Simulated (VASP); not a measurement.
# WS2 (Tungstenite) (R3m) in VASP: a series of runs

The runs below take WS2 (Tungstenite) through single point, relaxation of cell and atoms, with r2SCAN, PBEsol.

Program: VASP 6.6.1. These are calculated values, not measurements. Logs are shortened: lines on timing, memory, paths and dates and some standing lists are left out, and cuts for length are marked.

## Step 1: The cell of the first run

It takes space group R3m (No. 160, trigonal). The conventional cell has a = 3.094 Å, b = 3.094 Å, c = 18.113 Å, α = 90.00°, β = 90.00°, γ = 120.00°. W (site symmetry 3m) has 6 S at 2.34 to 2.37 Å and 6 W at 3.09 Å within 3.1 Å. S (site symmetry 3m) has 3 W at 2.37 Å and 7 S at 3.07 to 3.09 Å within 3.1 Å. S (site symmetry 3m) has 3 W at 2.34 Å and 7 S at 3.07 to 3.09 Å within 3.1 Å.

## Step 2: Single point, r2SCAN

Contents of POSCAR:

```
WS2
1.0
    1.5467664657      0.8930260354      6.0375157167
   -1.5467664657      0.8930260354      6.0375157167
    0.0000000000     -1.7860520706      6.0375157167
W S
1 2
Direct
    0.0000000000      0.0000000000      0.0000000000
    0.5810000000      0.5810000000      0.5810000000
    0.7503000000      0.7503000000      0.7503000000
```

Contents of INCAR.step1:

```
SYSTEM = WS2
  PREC = Accurate
  ENCUT = 520
  ISMEAR = -1
  SIGMA = 0.05
  LREAL = .False.
  LASPH = .True.
  NELM = 60
  NBANDS = 20
  GGA = PE
  ALGO = Normal
  EDIFF = 1E-4
  LWAVE = .True.
  LCHARG = .False.
```

Contents of INCAR.step2:

```
SYSTEM = WS2
  PREC = Accurate
  ENCUT = 520
  EDIFF = 1E-7
  ISMEAR = -1
  SIGMA = 0.05
  LREAL = .False.
  LASPH = .True.
  NELM = 60
  ALGO = Normal
  ISIF = 2
  LWAVE = .False.
  LCHARG = .False.
  METAGGA = R2SCAN
  LMIXTAU = .True.
  NBANDS = 20
  ISTART = 1
```

Contents of KPOINTS:

```
Automatic mesh
0
Gamma
  10 10 10
  0 0 0
```

Potentials or basis: VASP PAW PBE potentials, release 64 (W_sv, S).

Launch:

```sh
> cat potpaw_PBE.64/W_sv/POTCAR potpaw_PBE.64/S/POTCAR > POTCAR
> cp INCAR.step1 INCAR
> mpirun -np 1 vasp_std > vasp.out
> cp INCAR.step2 INCAR
> mpirun -np 1 vasp_std > vasp.out
```

OUTCAR:

```text
SYSTEM = WS2
   PREC = Accurate
   ENCUT = 520
   EDIFF = 1E-7
   ISMEAR = -1
   LREAL = .False.
   LASPH = .True.
   NELM = 60
   ISIF = 2
   METAGGA = R2SCAN
   ISTART = 1

 ion  position               nearest neighbor table
   1  0.000  0.000  0.000-   3 2.34   3 2.34   3 2.34   2 2.37   2 2.37   2 2.37
   2  0.581  0.581  0.581-   1 2.37   1 2.37   1 2.37
   3  0.750  0.750  0.750-   1 2.34   1 2.34   1 2.34

  LATTYP: Found a trigonal (rhomboedric) cell.
 ALAT       =     6.2961558136
 COS(alpha) =     0.8792940837

  Lattice vectors:

 A1 = (   1.5467664657,   0.8930260354,   6.0375157167)
 A2 = (  -1.5467664657,   0.8930260354,   6.0375157167)
 A3 = (   0.0000000000,  -1.7860520706,   6.0375157167)

Analysis of symmetry for initial positions (statically):
=====================================================================
 Subroutine PRICEL returns:
 Original cell was already a primitive cell.

 Routine SETGRP: Setting up the symmetry group for a
 trigonal (rhombohedral) supercell.

 Subroutine GETGRP returns: Found  6 space group operations
 (whereof  6 operations were pure point group operations)
 out of a pool of 12 trial point group operations.

The static configuration has the point symmetry C_3v.

Analysis of symmetry for dynamics (positions and initial velocities):
=====================================================================
 Subroutine PRICEL returns:
 Original cell was already a primitive cell.

 Routine SETGRP: Setting up the symmetry group for a
 trigonal (rhombohedral) supercell.

 Subroutine GETGRP returns: Found  6 space group operations
 (whereof  6 operations were pure point group operations)
 out of a pool of 12 trial point group operations.

The dynamic configuration has the point symmetry C_3v.

 Subroutine INISYM returns: Found  6 space group operations
 (whereof  6 operations are pure point group operations),
 and found     1 'primitive' translations

----------------------------------------------------------------------------------------

                                     Primitive cell

  volume of cell :      50.0378

  direct lattice vectors                    reciprocal lattice vectors
     1.546766466  0.893026035  6.037515717     0.323255004  0.186631364  0.055210346
    -1.546766466  0.893026035  6.037515717    -0.323255004  0.186631364  0.055210346
     0.000000000 -1.786052071  6.037515717     0.000000000 -0.373262727  0.055210346

  length of vectors
     6.296155814  6.296155814  6.296155814     0.377323794  0.377323794  0.377323794

  position of ions in fractional coordinates (direct lattice)
     0.000000000  0.000000000  0.000000000
     0.581000000  0.581000000  0.581000000
     0.750300000  0.750300000  0.750300000

  ion indices of the primitive-cell ions
   primitive index   ion index
                 1           1
                 2           2
                 3           3

----------------------------------------------------------------------------------------

 KPOINTS: Automatic mesh

Automatic generation of k-mesh.
 Grid dimensions read from file:
 generate k-points for:   10   10   10

 Generating k-lattice:

  Cartesian coordinates                     Fractional coordinates (reciprocal lattice)
     0.032325500  0.018663136  0.005521035     0.100000000  0.000000000  0.000000000
    -0.032325500  0.018663136  0.005521035     0.000000000  0.100000000  0.000000000
     0.000000000 -0.037326273  0.005521035     0.000000000  0.000000000  0.100000000

  Length of vectors
     0.037732379  0.037732379  0.037732379

  Shift w.r.t. Gamma in fractional coordinates (k-lattice)
     0.000000000  0.000000000  0.000000000

 Subroutine IBZKPT returns following result:
 ===========================================

 Found    116 irreducible k-points:

 Following reciprocal coordinates:
            Coordinates               Weight
  0.000000  0.000000  0.000000      1.000000
  0.100000  0.000000  0.000000      6.000000
  0.200000  0.000000  0.000000      6.000000
  0.300000  0.000000  0.000000      6.000000
  0.400000  0.000000  0.000000      6.000000
  0.500000 -0.000000  0.000000      3.000000
[... 16 lines left out ...]
  0.300000  0.300000  0.000000      6.000000
  0.400000  0.300000  0.000000     12.000000
 [... further k-points ...]
   k-points           NKPTS =    116   k-points in BZ     NKDIM =    116   number of bands    NBANDS=     20
   number of dos      NEDOS =    301   number of ions     NIONS =      3
   total plane-waves  NPLWV = 110592
   dimension x,y,z NGX =    48 NGY =   48 NGZ =   48
   dimension x,y,z NGXF=    96 NGYF=   96 NGZF=   96
   ions per type =               1   2
   NGX,Y,Z   is equivalent  to a cutoff of  12.67, 12.67, 12.67 a.u.
   NGXF,Y,Z  is equivalent  to a cutoff of  25.35, 25.35, 25.35 a.u.
 SYSTEM =  WS2
   PREC   = accura    normal or accurate (medium, high low for compatibility)
   ISTART =      1    job   : 0-new  1-cont  2-samecut
   ICHARG =      0    charge: 1-file 2-atom 10-const
   ISPIN  =      1    spin polarized calculation?
   LNONCOLLINEAR =      F non collinear calculations
   LSORBIT =      F    spin-orbit coupling
   LASPH  =      T    aspherical Exc in radial PAW
   ENCUT  =  520.0 eV  38.22 Ry    6.18 a.u.  11.71 11.71 11.71*2*pi/ulx,y,z
   NELM   =     60;   NELMIN=  2; NELMDL=  0     # of ELM steps
   EDIFF  = 0.1E-06   stopping-criterion for ELM
   LREAL  =      F    real-space projection
   EDIFFG = 0.1E-05   stopping-criterion for IOM
   NSW    =      0    number of steps for IOM
   IBRION =     -1    ionic relax: 0-MD 1-quasi-New 2-CG
   NFREE  =      0    steps in history (QN), initial steepest desc. (CG)
   ISIF   =      2    stress and relaxation
   ISYM   =      2    0-nonsym 1-usesym 2-fastsym
   POTIM  = 0.5000    time-step for ionic-motion
   TEBEG  =    0.0;   TEEND  =   0.0 temperature during run
   PSTRESS=    0.0 pullay stress
   NELECT =      26.0000    total number of electrons
   NUPDOWN=      -1.0000    fix difference up-down
   EMIN   =  10.00;   EMAX   =-10.00  energy-range for DOS
   EFERMI =   0.00;   METHOD = LEGACY
   ISMEAR =    -1;   SIGMA  =   0.05  broadening in eV -4-tet -1-fermi 0-gaus
   EFERMI_NEDOS =   21; number of points for ismear=-14 and -15
   IALGO  =     38    algorithm
   IMIX   =      4    mixing-type and parameters
     AMIX     =   0.40;   BMIX     =  1.00
     AMIX_MAG =   1.60;   BMIX_MAG =  1.00
  volume/ion in A,a.u.               =      16.68       112.56
  Fermi-wavevector in a.u.,A,eV,Ry     =   1.316133  2.487131 23.568098  1.732206
  Thomas-Fermi vector in A             =   2.446267
   LORBIT       =      0    0 simple, 1 ext, 2 COOP (PROOUT), +10 PAW based schemes
   METAGGA = R2SCAN    functional components
   LHFCALC =     F    Hartree Fock is set to
   AEXX    =    0.0000 exact exchange contribution
   IVDW    =     0    specifies the selected vdW correction
   LEPSILON=     F    determine dielectric tensor
   LRPA    =     F    only Hartree local field effects (RPA)
 non-spin polarized calculation
  energy-cutoff  :      520.00
  volume of cell :       50.04
 maximum number of plane-waves:      1366
   NGX = 23   NGY = 23   NGZ = 23

 number of electron      25.9999998 magnetization

 Free energy of the ion-electron system (eV)
  ---------------------------------------------------
  ext. energy  EPLUGINS =         0.00000000
  ---------------------------------------------------
  free energy    TOTEN  =       -69.87068938 eV

  energy without entropy =      -69.87068924  energy(sigma->0) =      -69.87068931

 E-fermi :   8.7676     XC(G=0): -12.0039

 val. band max:        8.2531986332   @ k =   0.5000   0.5000   0.5000
 cond. band min:       9.3741927944   @ k =  -0.2000   0.2000   0.0000
 fundamental gap:      1.1209941612
 Fermi energy:         8.7675728128

 k-point     1 :       0.0000    0.0000    0.0000
  band No.  band energies     occupation
      1     -68.3312      2.00000
      2     -32.0306      2.00000
      3     -31.7724      2.00000
      4     -31.7724      2.00000
      5      -8.7173      2.00000
      6      -6.3879      2.00000
[... 12 lines left out ...]
     19      16.9290      0.00000
     20      17.5470      0.00000

 k-point     2 :       0.1000    0.0000    0.0000
  band No.  band energies     occupation
      1     -68.3284      2.00000
      2     -32.0214      2.00000
      3     -31.8210      2.00000
      4     -31.7834      2.00000
      5      -8.5209      2.00000
      6      -6.3397      2.00000
[... 12 lines left out ...]
     19      17.3728      0.00000
     20      17.6552      0.00000

 k-point     3 :       0.2000    0.0000    0.0000
  band No.  band energies     occupation
      1     -68.3211      2.00000
      2     -31.9972      2.00000
      3     -31.9466      2.00000
      4     -31.8123      2.00000
      5      -7.9735      2.00000
      6      -6.2050      2.00000
[... 12 lines left out ...]
     19      17.2709      0.00000
     20      17.8669      0.00000

 k-point     4 :       0.3000    0.0000    0.0000
  band No.  band energies     occupation
      1     -68.3120      2.00000
      2     -32.0985      2.00000
      3     -31.9671      2.00000
      4     -31.8477      2.00000
      5      -7.2036      2.00000
      6      -6.0183      2.00000
[... 12 lines left out ...]
     19      16.5745      0.00000
     20      17.1473      0.00000

 k-point     5 :       0.4000    0.0000    0.0000
  band No.  band energies     occupation
      1     -68.3047      2.00000
      2     -32.2187      2.00000
      3     -31.9426      2.00000
      4     -31.8762      2.00000
      5      -6.4557      2.00000
      6      -5.8472      2.00000
[... 12 lines left out ...]
     19      15.5131      0.00000
     20      16.3973      0.00000

 k-point     6 :       0.5000   -0.0000    0.0000
  band No.  band energies     occupation
      1     -68.3019      2.00000
      2     -32.2641      2.00000
      3     -31.9333      2.00000
      4     -31.8870      2.00000
      5      -6.1203      2.00000
      6      -5.7768      2.00000
[... 12 lines left out ...]
     19      15.2420      0.00000
     20      16.3087      0.00000

 k-point     7 :       0.1000    0.1000    0.0000
  band No.  band energies     occupation
      1     -68.3284      2.00000
      2     -32.0214      2.00000
      3     -31.8210      2.00000
      4     -31.7834      2.00000
      5      -8.5140      2.00000
      6      -6.3548      2.00000
[... 12 lines left out ...]
     19      17.3860      0.00000
     20      17.6785      0.00000
[... 277 lines left out ...]
 k-point    20 :      -0.4000    0.2000   -0.0000
  band No.  band energies     occupation
      1     -68.2996      2.00000
      2     -32.2077      2.00000
      3     -31.9934      2.00000
      4     -31.9258      2.00000
      5      -5.8695      2.00000
      6      -5.6702      2.00000
[... 12 lines left out ...]
     19      17.1537      0.00000
     20      17.7450      0.00000

 k-point    21 :      -0.3000    0.2000   -0.0000
  band No.  band energies     occupation
      1     -68.3019      2.00000
      2     -32.1860      2.00000
      3     -31.9689      2.00000
      4     -31.9333      2.00000
      5      -6.1647      2.00000
      6      -5.7272      2.00000
[... 12 lines left out ...]
     19      16.5926      0.00000
     20      17.6607      0.00000

 k-point    22 :      -0.2000    0.2000    0.0000
  band No.  band energies     occupation
      1     -68.3078      2.00000
      2     -32.1239      2.00000
      3     -31.9531      2.00000
      4     -31.9096      2.00000
      5      -6.8189      2.00000
      6      -5.8851      2.00000
[... 12 lines left out ...]
     19      16.9351      0.00000
     20      17.3894      0.00000

 k-point    23 :       0.3000    0.3000    0.0000
  band No.  band energies     occupation
      1     -68.3120      2.00000
      2     -32.0985      2.00000
      3     -31.9671      2.00000
      4     -31.8477      2.00000
      5      -7.1495      2.00000
      6      -6.1020      2.00000
[... 12 lines left out ...]
     19      16.2517      0.00000
     20      17.7205      0.00000

 k-point    24 :       0.4000    0.3000    0.0000
  band No.  band energies     occupation
      1     -68.3069      2.00000
      2     -32.1618      2.00000
      3     -31.9502      2.00000
      4     -31.8884      2.00000
      5      -6.6447      2.00000
      6      -5.9810      2.00000
[... 12 lines left out ...]
     19      16.0952      0.00000
     20      17.5124      0.00000

 [... further k-points ...]
[... 5 lines left out ...]
  --------------------------------------------------------------------------------------
  -------------------------------------------------------------------------------------
  Total        4.8457217      4.8457217      4.7341829      0.0000000      0.0000000      0.0000000
  in kB      155.1567433    155.1567433    151.5853479      0.0000000      0.0000000      0.0000000
  external PRESSURE =     153.9662782 kB  Pullay stress =       0.0000000 kB

 VOLUME and BASIS-vectors are now :
 -----------------------------------------------------------------------------
  energy-cutoff  :      520.00
  volume of cell :       50.04
      direct lattice vectors                 reciprocal lattice vectors
     1.546766466  0.893026035  6.037515717     0.323255004  0.186631364  0.055210346
    -1.546766466  0.893026035  6.037515717    -0.323255004  0.186631364  0.055210346
     0.000000000 -1.786052071  6.037515717     0.000000000 -0.373262727  0.055210346

 POSITION                                       TOTAL-FORCE (eV/Angst)
 -----------------------------------------------------------------------------------
      0.00000      0.00000      0.00000         0.000000     -0.000000     -0.714067
      0.00000      0.00000     10.52339         0.000000     -0.000000     -0.825028
      0.00000      0.00000     13.58984         0.000000      0.000000      1.539096
 -----------------------------------------------------------------------------------
    total drift:                                0.000000      0.000000     -0.000043

  FREE ENERGIE OF THE ION-ELECTRON SYSTEM (eV)
  ---------------------------------------------------
  free  energy   TOTEN  =       -69.8706893803 eV

  energy  without entropy=      -69.8706892413  energy(sigma->0) =      -69.87068931
```

Wall time 9.9 min (1 thread of Intel Xeon 6975P-C (Granite Rapids), shared host); peak memory 0.43 GiB.

Results:

```
Free energy            : -69.8707 eV
Pressure               : 15.4 GPa
Largest force          : 1.539 eV/Å
Band gap on the k mesh : 1.12 eV, indirect (least direct gap 2.54 eV)
```

Forces in eV/Å, atoms in the order of the input:
```
W    0.000  0.000 -0.714
S    0.000  0.000 -0.825
S    0.000  0.000  1.539
```

Caveat: the PAW data sets were made with another functional, which shifts forces and pressure a little; spin-orbit coupling is left out, which moves the levels of the heavy elements. r2SCAN opens gaps a little over a GGA but as a rule still falls short of measured ones.

## Step 3: Single point, r2SCAN

This run uses another cell than the first one, of 17.03 Å³/atom, 1.021 times its volume.

Contents of POSCAR:

```
WS2
1.0
    1.5576595461      0.8993151583      6.0800348339
   -1.5576595461      0.8993151583      6.0800348339
    0.0000000000     -1.7986303165      6.0800348339
W S
1 2
Direct
    0.0000000000      0.0000000000      0.0000000000
    0.5810000000      0.5810000000      0.5810000000
    0.7503000000      0.7503000000      0.7503000000
```

Contents of INCAR.step1:

```
SYSTEM = WS2
ALGO = Normal
EDIFF = 1E-4
ENCUT = 520
GGA = PE
ISMEAR = -1
LASPH = .True.
LCHARG = .False.
LREAL = .False.
LWAVE = .True.
NBANDS = 20
NELM = 60
PREC = Accurate
SIGMA = 0.05
```

Contents of INCAR.step2:

```
SYSTEM = WS2
ALGO = Normal
EDIFF = 1E-7
ENCUT = 520
ISIF = 2
ISMEAR = -1
ISTART = 1
LASPH = .True.
LCHARG = .False.
LMIXTAU = .True.
LREAL = .False.
LWAVE = .False.
METAGGA = R2SCAN
NBANDS = 20
NELM = 60
PREC = Accurate
SIGMA = 0.05
```

Contents of KPOINTS:

```
k-points
0
Gamma
  10 10 10
  0 0 0
```

Potentials or basis: VASP PAW PBE potentials, release 64 (W_sv, S).

Launch:

```sh
> cat potpaw_PBE.64/W_sv/POTCAR potpaw_PBE.64/S/POTCAR > POTCAR
> cp INCAR.step1 INCAR
> mpirun -np 1 vasp_std > vasp.out
> cp INCAR.step2 INCAR
> mpirun -np 1 vasp_std > vasp.out
```

It took 9.9 min on 1 thread of Intel Xeon 6975P-C (Granite Rapids), shared host; peak memory 0.43 GiB.

It converged, with:

| Item | Value |
| --- | --- |
| Free energy | -69.9577 eV |
| Pressure | 10.7 GPa |
| Largest force | 1.086 eV/Å |
| Band gap on the k mesh | 1.15 eV, indirect (least direct gap 2.50 eV) |

Forces on the atoms (eV/Å):
```
W    0.000  0.000 -0.681
S    0.000  0.000 -0.405
S    0.000  0.000  1.086
```

Stress tensor (GPa, compression positive):
```
10.96  0.00  0.00
 0.00 10.96  0.00
 0.00  0.00 10.30
```

Levels at points of the mesh, in eV from the valence-band top:
| k point | band 10 | band 11 | band 12 | band 13 | band 14 | band 15 | band 16 | band 17 |
| --- | --- | --- | --- | --- | --- | --- | --- | --- |
| (0.00, 0.00, 0.00) | -2.57 | -2.57 | -1.77 | -1.38 | 2.38 | 2.38 | 2.78 | 2.78 |
| (0.50, 0.00, 0.00) | -4.60 | -2.86 | -2.04 | -1.94 | 2.54 | 2.83 | 4.01 | 4.20 |
| (0.50, 0.50, 0.00) | -4.52 | -3.53 | -2.26 | -1.74 | 2.49 | 2.98 | 3.56 | 4.78 |
| (0.50, 0.50, 0.50) | -3.95 | -2.53 | -2.53 | 0.00 | 2.51 | 2.51 | 2.60 | 2.60 |

Caveat: the PAW data sets were made with another functional, which shifts forces and pressure a little; spin-orbit coupling is left out, which moves the levels of the heavy elements.

## Step 4: Single point, r2SCAN

This run uses another cell than the first one, of 17.39 Å³/atom, 1.043 times its volume.

Contents of POSCAR:

```
WS2
1.0
    1.5684023653      0.9055175278      6.1219674337
   -1.5684023653      0.9055175278      6.1219674337
    0.0000000000     -1.8110350555      6.1219674337
W S
1 2
Direct
    0.0000000000      0.0000000000      0.0000000000
    0.5810000000      0.5810000000      0.5810000000
    0.7503000000      0.7503000000      0.7503000000
```

Contents of INCAR.step1:

```
  PREC = Accurate
  ENCUT = 520
  ISMEAR = -1
  SIGMA = 0.05
  LREAL = False
  LASPH = True
  NELM = 60
  NBANDS = 20
  GGA = PE
  ALGO = Normal
  EDIFF = 1E-4
  LWAVE = True
  LCHARG = False
```

Contents of INCAR.step2:

```
  PREC = Accurate
  ENCUT = 520
  EDIFF = 1E-6
  ISMEAR = -1
  SIGMA = 0.05
  LREAL = False
  LASPH = True
  NELM = 60
  ALGO = Normal
  ISIF = 2
  LWAVE = False
  LCHARG = False
  METAGGA = R2SCAN
  LMIXTAU = True
  NBANDS = 20
  ISTART = 1
```

Contents of KPOINTS:

```
Automatic mesh
0
Gamma
  10 10 10
```

Launch:

```sh
> cat potpaw_PBE.64/W_sv/POTCAR potpaw_PBE.64/S/POTCAR > POTCAR
> cp INCAR.step1 INCAR
> mpirun -np 1 vasp_std > vasp.out
> cp INCAR.step2 INCAR
> mpirun -np 1 vasp_std > vasp.out
```

Run time: 8.7 min. Hardware: 1 thread of Intel Xeon 6975P-C (Granite Rapids), shared host; peak memory 0.43 GiB.

It converged, with:

* Free energy: -70.0153 eV
* Pressure: 6.6 GPa
* Largest force: 0.667 eV/Å
* Band gap on the k mesh: 1.17 eV, indirect (least direct gap 2.43 eV)

Forces in eV/Å, atoms in the order of the input:
```
W    0.000  0.000 -0.650
S    0.000  0.000 -0.017
S    0.000  0.000  0.667
```

Stress tensor (GPa, compression positive):
```
6.87 0.00 0.00
0.00 6.87 0.00
0.00 0.00 5.92
```

Levels at points of the mesh, in eV from the valence-band top:
```tsv
k point	band 10	band 11	band 12	band 13	band 14	band 15	band 16	band 17
(0.00, 0.00, 0.00)	-2.50	-2.50	-1.74	-1.31	2.36	2.36	2.72	2.72
(0.50, 0.00, 0.00)	-4.49	-2.81	-2.01	-1.88	2.49	2.79	3.97	4.13
(0.50, 0.50, 0.00)	-4.40	-3.45	-2.22	-1.69	2.44	2.93	3.54	4.68
(0.50, 0.50, 0.50)	-3.85	-2.47	-2.47	0.00	2.48	2.48	2.55	2.55
```

Caveat: the PAW data sets were made with another functional, which shifts forces and pressure a little; spin-orbit coupling is left out, which moves the levels of the heavy elements.

[end of part 1 of 2]
